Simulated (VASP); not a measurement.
# Hf2N (P4_2/mnm) in VASP: notebook

The runs below take Hf2N through single point, with PBEsol.

Program: VASP 6.6.1. These are calculated values, not measurements. Logs are shortened: lines on timing, memory, paths and dates and some standing lists are left out, and cuts for length are marked.

## Step 1: The cell of the first run

It takes space group P4_2/mnm (No. 136, tetragonal). The conventional cell has a = 5.059 Å, b = 5.059 Å, c = 3.253 Å, α = 90.00°, β = 90.00°, γ = 90.00°. Hf (site symmetry m2m) has 3 N at 2.11 to 2.19 Å within 2.8 Å. N (site symmetry mmm) has 6 Hf at 2.11 to 2.19 Å within 2.8 Å.

## Step 2: Single point, PBEsol (13.87 Å³/atom)

INCAR

```
SYSTEM = Hf2N
  PREC = Accurate
  ENCUT = 520
  EDIFF = 1E-6
  ISMEAR = 0
  SIGMA = 0.15
  LREAL = .FALSE.
  LASPH = .TRUE.
  NELM = 80
  ALGO = Normal
  ISIF = 2
  LWAVE = .FALSE.
  LCHARG = .FALSE.
  GGA = PS
  NBANDS = 34
```

KPOINTS

```
regular mesh
0
G
  8 8 14
  0 0 0
```

POSCAR

```
Hf2N
1.0
    5.0591816395      0.0000000000      0.0000000000
    0.0000000000      5.0591816395      0.0000000000
    0.0000000000      0.0000000000      3.2525478760
Hf N
4 2
Direct
    0.2954631013      0.2954631013      0.0000000000
    0.7045368987      0.7045368987      0.0000000000
    0.7954631013      0.2045368987      0.5000000000
    0.2045368987      0.7954631013      0.5000000000
    0.0000000000      0.0000000000      0.0000000000
    0.5000000000      0.5000000000      0.5000000000
```

Potentials or basis: VASP PAW PBE potentials, release 64 (Hf_pv, N).

Run with:

```
$ cat potpaw_PBE.64/Hf_pv/POTCAR potpaw_PBE.64/N/POTCAR > POTCAR
$ mpirun -np 1 vasp_std > vasp.out
```

OUTCAR:

```text
SYSTEM = Hf2N
   PREC = Accurate
   ENCUT = 520
   EDIFF = 1E-6
   ISMEAR = 0
   LREAL = .FALSE.
   LASPH = .TRUE.
   NELM = 80
   ISIF = 2
   GGA = PS

 ion  position               nearest neighbor table
   1  0.295  0.295  0.000-   5 2.11   6 2.19   6 2.19   2 2.93   4 3.04   3 3.04   4 3.04   3 3.04
                             4 3.04   4 3.04   3 3.04   3 3.04   2 3.64   2 3.64
   2  0.705  0.705  0.000-   5 2.11   6 2.19   6 2.19   1 2.93   4 3.04   3 3.04   4 3.04   3 3.04
                             3 3.04   3 3.04   4 3.04   4 3.04   1 3.64   1 3.64
   3  0.795  0.205  0.500-   6 2.11   5 2.19   5 2.19   4 2.93   1 3.04   1 3.04   2 3.04   2 3.04
                             2 3.04   2 3.04   1 3.04   1 3.04   4 3.64   4 3.64
   4  0.205  0.795  0.500-   6 2.11   5 2.19   5 2.19   3 2.93   1 3.04   1 3.04   2 3.04   2 3.04
                             1 3.04   1 3.04   2 3.04   2 3.04   3 3.64   3 3.64
   5  0.000  0.000  0.000-   1 2.11   2 2.11   3 2.19   4 2.19   3 2.19   4 2.19
   6  0.500  0.500  0.500-   3 2.11   4 2.11   1 2.19   2 2.19   1 2.19   2 2.19

  LATTYP: Found a simple tetragonal cell.
 ALAT       =     5.0591816395
 C/A-ratio  =     0.6429000000

  Lattice vectors:

 A1 = (   5.0591816395,   0.0000000000,   0.0000000000)
 A2 = (   0.0000000000,   5.0591816395,   0.0000000000)
 A3 = (   0.0000000000,   0.0000000000,   3.2525478760)

Analysis of symmetry for initial positions (statically):
=====================================================================
 Subroutine PRICEL returns:
 Original cell was already a primitive cell.

 Routine SETGRP: Setting up the symmetry group for a
 simple tetragonal supercell.

 Subroutine GETGRP returns: Found 16 space group operations
 (whereof  8 operations were pure point group operations)
 out of a pool of 16 trial point group operations.

The static configuration has the point symmetry D_2h.
 The point group associated with its full space group is D_4h.

Analysis of symmetry for dynamics (positions and initial velocities):
=====================================================================
 Subroutine PRICEL returns:
 Original cell was already a primitive cell.

 Routine SETGRP: Setting up the symmetry group for a
 simple tetragonal supercell.

 Subroutine GETGRP returns: Found 16 space group operations
 (whereof  8 operations were pure point group operations)
 out of a pool of 16 trial point group operations.

The dynamic configuration has the point symmetry D_2h.
 The point group associated with its full space group is D_4h.

 Subroutine INISYM returns: Found 16 space group operations
 (whereof  8 operations are pure point group operations),
 and found     1 'primitive' translations

----------------------------------------------------------------------------------------

                                     Primitive cell

  volume of cell :      83.2500

  direct lattice vectors                    reciprocal lattice vectors
     5.059181640  0.000000000  0.000000000     0.197660426  0.000000000  0.000000000
     0.000000000  5.059181640  0.000000000     0.000000000  0.197660426  0.000000000
     0.000000000  0.000000000  3.252547876     0.000000000  0.000000000  0.307451278

  length of vectors
     5.059181640  5.059181640  3.252547876     0.197660426  0.197660426  0.307451278

  position of ions in fractional coordinates (direct lattice)
     0.295463101  0.295463101  0.000000000
     0.704536899  0.704536899  0.000000000
     0.795463101  0.204536899  0.500000000
     0.204536899  0.795463101  0.500000000
     0.000000000  0.000000000  0.000000000
     0.500000000  0.500000000  0.500000000

  ion indices of the primitive-cell ions
   primitive index   ion index
                 1           1
                 2           2
                 3           3
                 4           4
                 5           5
                 6           6

----------------------------------------------------------------------------------------

 KPOINTS: regular mesh

Automatic generation of k-mesh.
 Grid dimensions read from file:
 generate k-points for:    8    8   14

 Generating k-lattice:

  Cartesian coordinates                     Fractional coordinates (reciprocal lattice)
     0.024707553  0.000000000  0.000000000     0.125000000  0.000000000  0.000000000
     0.000000000  0.024707553  0.000000000     0.000000000  0.125000000  0.000000000
     0.000000000  0.000000000  0.021960806     0.000000000  0.000000000  0.071428571

  Length of vectors
     0.024707553  0.024707553  0.021960806

  Shift w.r.t. Gamma in fractional coordinates (k-lattice)
     0.000000000  0.000000000  0.000000000

 Subroutine IBZKPT returns following result:
 ===========================================

 Found    120 irreducible k-points:

 Following reciprocal coordinates:
            Coordinates               Weight
  0.000000  0.000000  0.000000      1.000000
  0.125000  0.000000  0.000000      4.000000
  0.250000  0.000000  0.000000      4.000000
  0.375000  0.000000  0.000000      4.000000
  0.500000  0.000000  0.000000      2.000000
  0.125000  0.125000  0.000000      4.000000
[... 16 lines left out ...]
  0.375000  0.125000  0.071429     16.000000
  0.500000  0.125000  0.071429      8.000000
 [... further k-points ...]
   k-points           NKPTS =    120   k-points in BZ     NKDIM =    120   number of bands    NBANDS=     34
   number of dos      NEDOS =    301   number of ions     NIONS =      6
   total plane-waves  NPLWV =  38400
   dimension x,y,z NGX =    40 NGY =   40 NGZ =   24
   dimension x,y,z NGXF=    80 NGYF=   80 NGZF=   48
   ions per type =               4   2
   NGX,Y,Z   is equivalent  to a cutoff of  13.14, 13.14, 12.27 a.u.
   NGXF,Y,Z  is equivalent  to a cutoff of  26.29, 26.29, 24.53 a.u.
 SYSTEM =  Hf2N
   PREC   = accura    normal or accurate (medium, high low for compatibility)
   ISTART =      0    job   : 0-new  1-cont  2-samecut
   ICHARG =      2    charge: 1-file 2-atom 10-const
   ISPIN  =      1    spin polarized calculation?
   LNONCOLLINEAR =      F non collinear calculations
   LSORBIT =      F    spin-orbit coupling
   LASPH  =      T    aspherical Exc in radial PAW
   ENCUT  =  520.0 eV  38.22 Ry    6.18 a.u.   9.41  9.41  6.05*2*pi/ulx,y,z
   NELM   =     80;   NELMIN=  2; NELMDL= -5     # of ELM steps
   EDIFF  = 0.1E-05   stopping-criterion for ELM
   LREAL  =      F    real-space projection
   EDIFFG = 0.1E-04   stopping-criterion for IOM
   NSW    =      0    number of steps for IOM
   IBRION =     -1    ionic relax: 0-MD 1-quasi-New 2-CG
   NFREE  =      0    steps in history (QN), initial steepest desc. (CG)
   ISIF   =      2    stress and relaxation
   ISYM   =      2    0-nonsym 1-usesym 2-fastsym
   POTIM  = 0.5000    time-step for ionic-motion
   TEBEG  =    0.0;   TEEND  =   0.0 temperature during run
   PSTRESS=    0.0 pullay stress
   NELECT =      50.0000    total number of electrons
   NUPDOWN=      -1.0000    fix difference up-down
   EMIN   =  10.00;   EMAX   =-10.00  energy-range for DOS
   EFERMI =   0.00;   METHOD = LEGACY
   ISMEAR =     0;   SIGMA  =   0.15  broadening in eV -4-tet -1-fermi 0-gaus
   EFERMI_NEDOS =   21; number of points for ismear=-14 and -15
   IALGO  =     38    algorithm
   IMIX   =      4    mixing-type and parameters
     AMIX     =   0.40;   BMIX     =  1.00
     AMIX_MAG =   1.60;   BMIX_MAG =  1.00
  volume/ion in A,a.u.               =      13.87        93.63
  Fermi-wavevector in a.u.,A,eV,Ry     =   1.381243  2.610171 25.957633  1.907832
  Thomas-Fermi vector in A             =   2.506045
   LORBIT       =      0    0 simple, 1 ext, 2 COOP (PROOUT), +10 PAW based schemes
   GGA     = PS    functional components
   LHFCALC =     F    Hartree Fock is set to
   AEXX    =    0.0000 exact exchange contribution
   IVDW    =     0    specifies the selected vdW correction
   LEPSILON=     F    determine dielectric tensor
   LRPA    =     F    only Hartree local field effects (RPA)
 non-spin polarized calculation
 Gauss-broadening in eV      SIGMA  =   0.15
  energy-cutoff  :      520.00
  volume of cell :       83.25
 maximum number of plane-waves:      2272
 NGX is ok and might be reduce to    40

 number of electron      50.0000011 magnetization

 Free energy of the ion-electron system (eV)
  ---------------------------------------------------
  ext. energy  EPLUGINS =         0.00000000
  ---------------------------------------------------
  free energy    TOTEN  =       -66.96143613 eV

  energy without entropy =      -66.93092028  energy(sigma->0) =      -66.94617820

 E-fermi :   6.5154     XC(G=0): -12.5762

 val. band max:        6.5134358401   @ k =   0.2500   0.0000   0.0000
 cond. band min:       6.5232509246   @ k =   0.3750   0.2500   0.3571
 fundamental gap:      0.0098150845
 Fermi energy:         6.5154035965

 k-point     1 :       0.0000    0.0000    0.0000
  band No.  band energies     occupation
      1     -24.7026      2.00000
      2     -23.9277      2.00000
      3     -23.8416      2.00000
      4     -23.8416      2.00000
      5     -23.6880      2.00000
      6     -23.3937      2.00000
[... 26 lines left out ...]
     33      10.5349      0.00000
     34      10.5349      0.00000

 k-point     2 :       0.1250    0.0000    0.0000
  band No.  band energies     occupation
      1     -24.6708      2.00000
      2     -23.9201      2.00000
      3     -23.8855      2.00000
      4     -23.7984      2.00000
      5     -23.6749      2.00000
      6     -23.3796      2.00000
[... 26 lines left out ...]
     33      10.5326      0.00000
     34      10.7033      0.00000

 k-point     3 :       0.2500    0.0000    0.0000
  band No.  band energies     occupation
      1     -24.5812      2.00000
      2     -23.9953      2.00000
      3     -23.8724      2.00000
      4     -23.6984      2.00000
      5     -23.6371      2.00000
      6     -23.3726      2.00000
[... 26 lines left out ...]
     33      10.4505      0.00000
     34      10.9912      0.00000

 k-point     4 :       0.3750    0.0000    0.0000
  band No.  band energies     occupation
      1     -24.4494      2.00000
      2     -24.1390      2.00000
      3     -23.7683      2.00000
      4     -23.5794      2.00000
      5     -23.5724      2.00000
      6     -23.4447      2.00000
[... 26 lines left out ...]
     33      10.9089      0.00000
     34      11.2414      0.00000

 k-point     5 :       0.5000    0.0000    0.0000
  band No.  band energies     occupation
      1     -24.2958      2.00000
      2     -24.2958      2.00000
      3     -23.6144      2.00000
      4     -23.6144      2.00000
      5     -23.5095      2.00000
      6     -23.5095      2.00000
[... 621 lines left out ...]
 k-point    22 :       0.2500    0.1250    0.0714
  band No.  band energies     occupation
      1     -24.5383      2.00000
      2     -23.9832      2.00000
      3     -23.8665      2.00000
      4     -23.7103      2.00000
      5     -23.6121      2.00000
      6     -23.4174      2.00000
[... 26 lines left out ...]
     33      10.7983      0.00000
     34      11.4034      0.00000

 k-point    23 :       0.3750    0.1250    0.0714
  band No.  band energies     occupation
      1     -24.4114      2.00000
      2     -24.1153      2.00000
      3     -23.7770      2.00000
      4     -23.6337      2.00000
      5     -23.5215      2.00000
      6     -23.4990      2.00000
[... 26 lines left out ...]
     33      11.0991      0.00000
     34      11.3545      0.00000

 k-point    24 :       0.5000    0.1250    0.0714
  band No.  band energies     occupation
      1     -24.2641      2.00000
      2     -24.2641      2.00000
      3     -23.6428      2.00000
      4     -23.6428      2.00000
      5     -23.5519      2.00000
      6     -23.5519      2.00000
[... 26 lines left out ...]
     33      10.8564      0.00000
     34      10.8564      0.00000

 [... further k-points ...]
[... 5 lines left out ...]
  --------------------------------------------------------------------------------------
  -------------------------------------------------------------------------------------
  Total       13.0929508     13.0929508      4.1610029     -0.0000000      0.0000000      0.0000000
  in kB      251.9787257    251.9787257     80.0800534     -0.0000000      0.0000000      0.0000000
  external PRESSURE =     194.6791683 kB  Pullay stress =       0.0000000 kB

 VOLUME and BASIS-vectors are now :
 -----------------------------------------------------------------------------
  energy-cutoff  :      520.00
  volume of cell :       83.25
      direct lattice vectors                 reciprocal lattice vectors
     5.059181640  0.000000000  0.000000000     0.197660426  0.000000000  0.000000000
     0.000000000  5.059181640  0.000000000     0.000000000  0.197660426  0.000000000
     0.000000000  0.000000000  3.252547876     0.000000000  0.000000000  0.307451278

 POSITION                                       TOTAL-FORCE (eV/Angst)
 -----------------------------------------------------------------------------------
      1.49480      1.49480      0.00000        -0.068706     -0.068706     -0.000000
      3.56438      3.56438      0.00000         0.068706      0.068706      0.000000
      4.02439      1.03479      1.62627        -0.068706      0.068706     -0.000000
      1.03479      4.02439      1.62627         0.068706     -0.068706     -0.000000
      0.00000      0.00000      0.00000        -0.000000     -0.000000     -0.000000
      2.52959      2.52959      1.62627        -0.000000     -0.000000     -0.000000
 -----------------------------------------------------------------------------------
    total drift:                               -0.000000      0.000000     -0.000000

  FREE ENERGIE OF THE ION-ELECTRON SYSTEM (eV)
  ---------------------------------------------------
  free  energy   TOTEN  =       -66.9614361289 eV

  energy  without entropy=      -66.9309202760  energy(sigma->0) =      -66.94617820
```

Wall time 1.9 min (1 thread of Intel Xeon 6975P-C (Granite Rapids), shared host); peak memory 0.38 GiB.

What came out:

| Quantity | Value |
| --- | --- |
| Free energy | -66.9614 eV |
| Pressure | 19.5 GPa |
| Largest force | 0.097 eV/Å |
| Band gap on the k mesh | zero (bands 25 and 26 overlap by 2.77 eV) |

Forces on the atoms (eV/Å):
```
Hf  -0.069 -0.069  0.000
Hf   0.069  0.069  0.000
Hf  -0.069  0.069  0.000
Hf   0.069 -0.069  0.000
N    0.000  0.000  0.000
N    0.000  0.000  0.000
```

Stress tensor (GPa, compression positive):
```
25.20  0.00  0.00
 0.00 25.20  0.00
 0.00  0.00  8.01
```

Caveat: the stress differs along the axes, from 8 to 25 GPa; the PAW data sets were made with another functional, which shifts forces and pressure a little; spin-orbit coupling is left out, which moves the levels of the heavy elements.

## Step 3: Single point, PBEsol (13.88 Å³/atom)

INCAR

```
SYSTEM = Hf2N
PREC = Accurate
ENCUT = 520
EDIFF = 1E-6
ISMEAR = 0
SIGMA = 0.15
LREAL = .FALSE.
LASPH = .TRUE.
NELM = 60
ALGO = Normal
ISIF = 2
LWAVE = .FALSE.
LCHARG = .FALSE.
GGA = PS
NBANDS = 34
```

KPOINTS

```
Automatic mesh
0
G
  8 8 14
  0 0 0
```

Edit POSCAR of step 2 so:

```diff
@@ -2,5 +2,5 @@
 1.0
-    5.0591816395      0.0000000000      0.0000000000
-    0.0000000000      5.0591816395      0.0000000000
-    0.0000000000      0.0000000000      3.2525478760
+    5.1501009623      0.0000000000      0.0000000000
+    0.0000000000      5.1501009623      0.0000000000
+    0.0000000000      0.0000000000      3.1387213112
 Hf N
```

Potentials or basis: VASP PAW PBE potentials, release 64 (Hf_pv, N).

Run with:

```
$ cat potpaw_PBE.64/Hf_pv/POTCAR potpaw_PBE.64/N/POTCAR > POTCAR
$ mpirun -np 1 vasp_std > vasp.out
```

It took 2.3 min on 1 thread of Intel Xeon 6975P-C (Granite Rapids), shared host; peak memory 0.38 GiB.

It converged, with:

```yaml
Free_energy: -67.1179 eV
Pressure: 19.6 GPa
Largest_force: 0.183 eV/Å
Band_gap_on_the_k_mesh: zero (bands 25 and 26 overlap by 2.98 eV)
```

Forces on the atoms (eV/Å):
```
Hf  -0.130 -0.130  0.000
Hf   0.130  0.130  0.000
Hf  -0.130  0.130  0.000
Hf   0.130 -0.130  0.000
N    0.000  0.000  0.000
N    0.000  0.000  0.000
```

Stress tensor (GPa, compression positive):
```
19.36  0.00  0.00
 0.00 19.36  0.00
 0.00  0.00 20.07
```

Levels at points of the mesh, in eV from the Fermi level:
```
           k point  band 22  band 23  band 24  band 25  band 26  band 27  band 28  band 29  band 30  band 31
(0.00, 0.00, 0.00)    -2.32     0.16     0.82     1.12     1.26     1.26     1.71     1.91     1.91     3.03
(0.50, 0.00, 0.00)    -2.60    -1.16    -1.16     1.67     1.67     2.05     2.05     2.21     2.21     4.16
(0.50, 0.50, 0.00)    -1.87    -1.49    -1.49     1.15     1.15     1.69     1.69     2.17     2.17     2.18
(0.00, 0.00, 0.50)    -1.50    -1.33    -1.33    -1.31    -1.31     2.39     2.39     4.08     4.08     4.73
(0.50, 0.00, 0.50)    -2.17    -1.12    -1.12    -0.97    -0.97     1.96     1.96     4.26     4.26     4.80
(0.50, 0.50, 0.50)    -1.85    -1.01    -1.01    -0.36    -0.36     1.48     1.48     3.17     3.17     5.16
```

Caveat: the cell stands under pressure; the PAW data sets were made with another functional, which shifts forces and pressure a little; spin-orbit coupling is left out, which moves the levels of the heavy elements.

## Step 4: Single point, PBEsol

INCAR

```
PREC = Accurate ; ENCUT = 520
EDIFF = 1E-6 ; ISMEAR = 0
SIGMA = 0.15 ; LREAL = False
LASPH = True ; NELM = 60
ALGO = Normal ; ISIF = 2
LWAVE = False ; LCHARG = False
GGA = PS ; NBANDS = 34
```

KPOINTS

```
Automatic mesh
0
Gamma
  8 8 14
```

POSCAR is that of step 3.

Run with:

```
$ cat potpaw_PBE.64/Hf_pv/POTCAR potpaw_PBE.64/N/POTCAR > POTCAR
$ mpirun -np 1 vasp_std > vasp.out
```

It took 1.8 min on 1 thread of Intel Xeon 6975P-C (Granite Rapids), shared host; peak memory 0.38 GiB.

Results (log left out):

| Property | Result |
| --- | --- |
| Free energy | -67.1179 eV |
| Pressure | 19.6 GPa |
| Largest force | 0.183 eV/Å |
| Band gap on the k mesh | zero (bands 25 and 26 overlap by 2.98 eV) |

Forces on the atoms (eV/Å):
```
Hf  -0.130 -0.130  0.000
Hf   0.130  0.130  0.000
Hf  -0.130  0.130  0.000
Hf   0.130 -0.130  0.000
N    0.000  0.000  0.000
N    0.000  0.000  0.000
```

Stress tensor (GPa, compression positive):
```
19.36  0.00  0.00
 0.00 19.36  0.00
 0.00  0.00 20.07
```

Levels at points of the mesh, in eV from the Fermi level:
| k point | band 22 | band 23 | band 24 | band 25 | band 26 | band 27 | band 28 | band 29 | band 30 | band 31 |
| --- | --- | --- | --- | --- | --- | --- | --- | --- | --- | --- |
| (0.00, 0.00, 0.00) | -2.32 | 0.16 | 0.82 | 1.12 | 1.26 | 1.26 | 1.71 | 1.91 | 1.91 | 3.03 |
| (0.50, 0.00, 0.00) | -2.60 | -1.16 | -1.16 | 1.67 | 1.67 | 2.05 | 2.05 | 2.21 | 2.21 | 4.16 |
| (0.50, 0.50, 0.00) | -1.87 | -1.49 | -1.49 | 1.15 | 1.15 | 1.69 | 1.69 | 2.17 | 2.17 | 2.18 |
| (0.00, 0.00, 0.50) | -1.50 | -1.33 | -1.33 | -1.31 | -1.31 | 2.39 | 2.39 | 4.08 | 4.08 | 4.73 |
| (0.50, 0.00, 0.50) | -2.17 | -1.12 | -1.12 | -0.97 | -0.97 | 1.96 | 1.96 | 4.26 | 4.26 | 4.80 |
| (0.50, 0.50, 0.50) | -1.85 | -1.01 | -1.01 | -0.36 | -0.36 | 1.48 | 1.48 | 3.17 | 3.17 | 5.16 |

Caveat: the cell stands under pressure; the PAW data sets were made with another functional, which shifts forces and pressure a little; spin-orbit coupling is left out, which moves the levels of the heavy elements.

[end of part 1 of 2]

The gap in the log of VASP goes by the Fermi energy; the results here count the filled bands.